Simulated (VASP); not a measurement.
LaH3, 4 atoms in the cell. The structure is cubic, space group Fm-3m (No. 225). Conventional cell: a = 5.573 Å, b = 5.573 Å, c = 5.573 Å, α = 90.00°, β = 90.00°, γ = 90.00°. La (site symmetry m-3m) has 14 H at 2.41 to 2.79 Å within 3.2 Å. H (site symmetry m-3m) has 8 H at 2.41 Å and 6 La at 2.79 Å within 3.2 Å. H (site symmetry -43m) has 4 La at 2.41 Å and 10 H at 2.41 to 2.79 Å within 3.2 Å. 

- Program: VASP 6.6.1
- Task: relaxation of cell and atoms
- Functional: PBEsol
- Potentials or basis: VASP PAW PBE potentials, release 64 (La, H)
- Cutoff: 500 eV
- k mesh: 7 × 7 × 7
- Occupations: fermi-dirac, width 0.1 eV
- Spin: no spin polarisation
- Dipole correction: no
- Further INCAR settings: ALGO = Normal; EDIFF = 1e-07; IBRION = 2; EDIFFG = -0.02; NSW = 80; ISIF = 3

Potentials or basis: VASP PAW PBE potentials, release 64 (La, H).

Command:

```bash
$ cat potpaw_PBE.64/La/POTCAR potpaw_PBE.64/H/POTCAR > POTCAR
$ mpirun -np 1 vasp_std > vasp.out
```

Hardware: 1 thread of Intel Xeon 8481C, with other jobs on the host.

Problem. How long does it take, and how much memory?

Solution. It took 110 s on 1 thread of Intel Xeon 8481C, with other jobs on the host, peak memory 0.18 GiB. Counts: scf iterations 35, k points 20, ion steps 3.
